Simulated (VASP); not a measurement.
# As (P6/mmm) in VASP: relaxation of cell and atoms with RPBE

Aim: the relaxation of cell and atoms of As with RPBE.

All numbers are computed with VASP 6.6.1; they aren't measurements. Logs are shortened: lines on timing, memory, paths and dates and some standing lists are left out, and cuts for length are marked.

## (1) The cell of the first run

Symmetry: P6/mmm, No. 191, hexagonal system. Conventional cell: a = 4.694 Å, b = 4.694 Å, c = 2.877 Å, α = 90.00°, β = 90.00°, γ = 120.00°. Within 3.8 Å of As (site symmetry 6/mmm) lie 14 As at 2.88 to 3.07 Å. Within 3.6 Å of As (site symmetry -6m2) lie 11 As at 2.71 to 3.07 Å.

This isn't the form of As at room conditions, which is rhombohedral.

## (2) Relaxation of cell and atoms, RPBE

Contents of INCAR:

```
SYSTEM = As
PREC = Accurate ; ENCUT = 500
EDIFF = 1E-7 ; ISMEAR = -1
SIGMA = 0.1 ; LREAL = .FALSE.
LASPH = .TRUE. ; NELM = 120
ALGO = Normal ; ISIF = 3
LWAVE = .FALSE. ; LCHARG = .FALSE.
GGA = RP ; IBRION = 2
NSW = 80 ; EDIFFG = -0.01
GGA_COMPAT = .FALSE. ; NELMIN = 4
```

Contents of KPOINTS:

```
Automatic mesh
0
G
  8 8 11
  0 0 0
```

Contents of POSCAR:

```
As
1.0
    4.6939060714      0.0000000000      0.0000000000
   -2.3469530357      4.0650419008      0.0000000000
    0.0000000000      0.0000000000      2.8773644218
As
3
Direct
    0.0000000000      0.0000000000      0.0000000000
    0.3333333333      0.6666666667      0.5000000000
    0.6666666667      0.3333333333      0.5000000000
```

Potentials or basis: VASP PAW PBE potentials, release 64 (As).

Started as:

```sh
> cat potpaw_PBE.64/As/POTCAR > POTCAR
> mpirun -np 1 vasp_std > vasp.out
```

OUTCAR:

```text
SYSTEM = As
   PREC = Accurate
   ENCUT = 500
   EDIFF = 1E-7
   ISMEAR = -1
   LREAL = .FALSE.
   LASPH = .TRUE.
   NELM = 120
   ISIF = 3
   GGA = RP
   IBRION = 2
   NSW = 80
   EDIFFG = -0.01
   NELMIN = 4

 ion  position               nearest neighbor table
   1  0.000  0.000  0.000-
   2  0.333  0.667  0.500-   3 2.71   3 2.71   3 2.71
   3  0.667  0.333  0.500-   2 2.71   2 2.71   2 2.71

  LATTYP: Found a hexagonal cell.
 ALAT       =     4.6939060714
 C/A-ratio  =     0.6130000000

  Lattice vectors:

 A1 = (   4.6939060714,   0.0000000000,   0.0000000000)
 A2 = (  -2.3469530357,   4.0650419008,   0.0000000000)
 A3 = (   0.0000000000,   0.0000000000,   2.8773644218)

Analysis of symmetry for initial positions (statically):
=====================================================================
 Subroutine PRICEL returns:
 Original cell was already a primitive cell.

 Routine SETGRP: Setting up the symmetry group for a
 hexagonal supercell.

 Subroutine GETGRP returns: Found 24 space group operations
 (whereof 24 operations were pure point group operations)
 out of a pool of 24 trial point group operations.

The static configuration has the point symmetry D_6h.

Analysis of symmetry for dynamics (positions and initial velocities):
=====================================================================
 Subroutine PRICEL returns:
 Original cell was already a primitive cell.

 Routine SETGRP: Setting up the symmetry group for a
 hexagonal supercell.

 Subroutine GETGRP returns: Found 24 space group operations
 (whereof 24 operations were pure point group operations)
 out of a pool of 24 trial point group operations.

The dynamic configuration has the point symmetry D_6h.

 Subroutine INISYM returns: Found 24 space group operations
 (whereof 24 operations are pure point group operations),
 and found     1 'primitive' translations

----------------------------------------------------------------------------------------

                                     Primitive cell

  volume of cell :      54.9028

  direct lattice vectors                    reciprocal lattice vectors
     4.693906071  0.000000000  0.000000000     0.213042184  0.122999962  0.000000000
    -2.346953036  4.065041901  0.000000000     0.000000000  0.245999924  0.000000000
     0.000000000  0.000000000  2.877364422     0.000000000  0.000000000  0.347540267

  length of vectors
     4.693906071  4.693906071  2.877364422     0.245999924  0.245999924  0.347540267

  position of ions in fractional coordinates (direct lattice)
     0.000000000  0.000000000  0.000000000
     0.333333333  0.666666667  0.500000000
     0.666666667  0.333333333  0.500000000

  ion indices of the primitive-cell ions
   primitive index   ion index
                 1           1
                 2           2
                 3           3

----------------------------------------------------------------------------------------

 KPOINTS: Automatic mesh

Automatic generation of k-mesh.
 Grid dimensions read from file:
 generate k-points for:    8    8   11

 Generating k-lattice:

  Cartesian coordinates                     Fractional coordinates (reciprocal lattice)
     0.026630273  0.015374995  0.000000000     0.125000000 -0.000000000  0.000000000
     0.000000000  0.030749991  0.000000000     0.000000000  0.125000000  0.000000000
     0.000000000  0.000000000  0.031594570     0.000000000  0.000000000  0.090909091

  Length of vectors
     0.030749991  0.030749991  0.031594570

  Shift w.r.t. Gamma in fractional coordinates (k-lattice)
     0.000000000  0.000000000  0.000000000

 Subroutine IBZKPT returns following result:
 ===========================================

 Found     60 irreducible k-points:

 Following reciprocal coordinates:
            Coordinates               Weight
  0.000000  0.000000  0.000000      1.000000
  0.125000  0.000000  0.000000      6.000000
  0.250000  0.000000  0.000000      6.000000
  0.375000 -0.000000  0.000000      6.000000
  0.500000  0.000000  0.000000      3.000000
  0.125000  0.125000  0.000000      6.000000
[... 16 lines left out ...]
  0.250000  0.000000  0.181818     12.000000
  0.375000 -0.000000  0.181818     12.000000
 [... further k-points ...]
   k-points           NKPTS =     60   k-points in BZ     NKDIM =     60   number of bands    NBANDS=     11
   number of dos      NEDOS =    301   number of ions     NIONS =      3
   total plane-waves  NPLWV =  31104
   dimension x,y,z NGX =    36 NGY =   36 NGZ =   24
   dimension x,y,z NGXF=    72 NGYF=   72 NGZF=   48
   ions per type =               3
   NGX,Y,Z   is equivalent  to a cutoff of  12.75, 12.75, 13.87 a.u.
   NGXF,Y,Z  is equivalent  to a cutoff of  25.50, 25.50, 27.73 a.u.
 SYSTEM =  As
   PREC   = accura    normal or accurate (medium, high low for compatibility)
   ISTART =      0    job   : 0-new  1-cont  2-samecut
   ICHARG =      2    charge: 1-file 2-atom 10-const
   ISPIN  =      1    spin polarized calculation?
   LNONCOLLINEAR =      F non collinear calculations
   LSORBIT =      F    spin-orbit coupling
   LASPH  =      T    aspherical Exc in radial PAW
   ENCUT  =  500.0 eV  36.75 Ry    6.06 a.u.   8.56  8.56  5.25*2*pi/ulx,y,z
   NELM   =    120;   NELMIN=  4; NELMDL= -5     # of ELM steps
   EDIFF  = 0.1E-06   stopping-criterion for ELM
   LREAL  =      F    real-space projection
   EDIFFG = -.1E-01   stopping-criterion for IOM
   NSW    =     80    number of steps for IOM
   IBRION =      2    ionic relax: 0-MD 1-quasi-New 2-CG
   NFREE  =      1    steps in history (QN), initial steepest desc. (CG)
   ISIF   =      3    stress and relaxation
   ISYM   =      2    0-nonsym 1-usesym 2-fastsym
   POTIM  = 0.5000    time-step for ionic-motion
   TEBEG  =    0.0;   TEEND  =   0.0 temperature during run
   PSTRESS=    0.0 pullay stress
   NELECT =      15.0000    total number of electrons
   NUPDOWN=      -1.0000    fix difference up-down
   EMIN   =  10.00;   EMAX   =-10.00  energy-range for DOS
   EFERMI =   0.00;   METHOD = LEGACY
   ISMEAR =    -1;   SIGMA  =   0.10  broadening in eV -4-tet -1-fermi 0-gaus
   EFERMI_NEDOS =   21; number of points for ismear=-14 and -15
   IALGO  =     38    algorithm
   IMIX   =      4    mixing-type and parameters
     AMIX     =   0.40;   BMIX     =  1.00
     AMIX_MAG =   1.60;   BMIX_MAG =  1.00
  volume/ion in A,a.u.               =      18.30       123.50
  Fermi-wavevector in a.u.,A,eV,Ry     =   1.062284  2.007425 15.353447  1.128447
  Thomas-Fermi vector in A             =   2.197729
   LORBIT       =      0    0 simple, 1 ext, 2 COOP (PROOUT), +10 PAW based schemes
   GGA     = RP    functional components
   LHFCALC =     F    Hartree Fock is set to
   AEXX    =    0.0000 exact exchange contribution
   IVDW    =     0    specifies the selected vdW correction
   LEPSILON=     F    determine dielectric tensor
   LRPA    =     F    only Hartree local field effects (RPA)
 conjugate gradient relaxation of ions
 non-spin polarized calculation
  energy-cutoff  :      500.00
  volume of cell :       54.90
 maximum number of plane-waves:      1420
 NGX is ok and might be reduce to    36

--------------------------------------- Ionic step        1  -------------------------------------------

 number of electron      15.0000004 magnetization

 Free energy of the ion-electron system (eV)
  ---------------------------------------------------
  ext. energy  EPLUGINS =         0.00000000
  ---------------------------------------------------
  free energy    TOTEN  =       -11.41782128 eV

  energy without entropy =      -11.36407098  energy(sigma->0) =      -11.39094613

------------------------ aborting loop because EDIFF is reached ----------------------------------------

  FORCE on cell =-STRESS in cart. coord.  units (eV):
  Direction    XX          YY          ZZ          XY          YZ          ZX
  --------------------------------------------------------------------------------------
  -------------------------------------------------------------------------------------
  Total        3.0785197      3.0785197      0.5567175      0.0000000      0.0000000     -0.0000000
  in kB       89.8376195     89.8376195     16.2461758      0.0000000      0.0000000     -0.0000000
  external PRESSURE =      65.3071383 kB  Pullay stress =       0.0000000 kB
[... 133 lines left out ...]
  energy  without entropy=      -11.4833867488  energy(sigma->0) =      -11.50902617

--------------------------------------- Ionic step        5  -------------------------------------------

 number of electron      14.9999998 magnetization

 Free energy of the ion-electron system (eV)
  ---------------------------------------------------
  ext. energy  EPLUGINS =         0.00000000
  ---------------------------------------------------
  free energy    TOTEN  =       -11.53509795 eV

  energy without entropy =      -11.48389635  energy(sigma->0) =      -11.50949715

 E-fermi :   6.1730     XC(G=0): -10.5982

 val. band max:        6.0941022516   @ k =   0.3750   0.1250   0.1818
 cond. band min:       6.1946302882   @ k =   0.3750  -0.0000   0.1818
 fundamental gap:      0.1005280366
 Fermi energy:         6.1729589891

 k-point     1 :       0.0000    0.0000    0.0000
  band No.  band energies     occupation
      1      -8.6041      2.00000
      2      -3.5038      2.00000
      3      -3.3177      2.00000
      4       1.7133      2.00000
      5       1.7133      2.00000
      6       2.0054      2.00000
      7       2.0054      2.00000
      8       8.6477      0.00000
      9      11.6486      0.00000
     10      11.6486      0.00000
     11      12.5214      0.00000
[... 309 lines left out ...]
 k-point    24 :       0.3750   -0.0000    0.1818
  band No.  band energies     occupation
      1      -6.9699      2.00000
      2      -5.1821      2.00000
      3      -3.7115      2.00000
      4       0.5206      2.00000
      5       3.5924      2.00000
      6       5.7983      1.95388
      7       6.1946      0.89207
      8       6.4457      0.12278
      9       7.8947      0.00000
     10       8.3623      0.00000
     11       8.6812      0.00000

 [... further k-points ...]

------------------------ aborting loop because EDIFF is reached ----------------------------------------

  FORCE on cell =-STRESS in cart. coord.  units (eV):
  Direction    XX          YY          ZZ          XY          YZ          ZX
  --------------------------------------------------------------------------------------
  -------------------------------------------------------------------------------------
  Total       -0.0167723     -0.0167723     -0.0221579      0.0000000      0.0000000      0.0000000
  in kB       -0.4565733     -0.4565733     -0.6031790      0.0000000      0.0000000      0.0000000
  external PRESSURE =      -0.5054418 kB  Pullay stress =       0.0000000 kB
[... 18 lines left out ...]
  FREE ENERGIE OF THE ION-ELECTRON SYSTEM (eV)
  ---------------------------------------------------
  free  energy   TOTEN  =       -11.5350979548 eV

  energy  without entropy=      -11.4838963457  energy(sigma->0) =      -11.50949715

 reached required accuracy - stopping structural energy minimisation
```

Wall time 82 s (1 thread of Intel Xeon 8481C, shared host); peak memory 0.19 GiB.

What came out:

- Free energy: -11.5351 eV
- Relaxed volume: 19.62 Å³/atom
- Relaxed cell: a = 4.885 Å, b = 4.885 Å, c = 2.848 Å, α = 90.00°, β = 90.00°, γ = 120.00°
- Space group after relaxing (to 0.1 Å): P6/mmm (No. 191)
- Energy gained by relaxing: 39.1 meV/atom
- Ionic steps: 5
- Pressure after relaxing: -0.1 GPa
- Band gap on the k mesh: zero (an odd number of electrons rules out a gap without spin polarisation)

The path:
```csv
step,energy change (eV),largest force (eV/Å),pressure (GPa),volume (Å³)
1,0.0000,0.0000,6.53,54.90
2,-0.0975,0.0000,-2.54,61.01
3,-0.1094,0.0000,-0.62,59.38
4,-0.1168,0.0000,-0.19,58.97
5,-0.1173,0.0000,-0.05,58.86
```

Final structure:
```
As
1.0
     4.88457    0.00000    0.00000
    -2.44228    4.23016    0.00000
     0.00000    0.00000    2.84846
As
3
Direct
  0.00000 0.00000 0.00000
  0.33333 0.66667 0.50000
  0.66667 0.33333 0.50000
```

Caveat: the PAW data sets were made with another functional, which shifts forces and pressure a little; an odd number of electrons without spin polarisation forces a metal; a magnetic or distorted state may lie lower.

The gap in the log of VASP goes by the Fermi energy; the results here count the filled bands.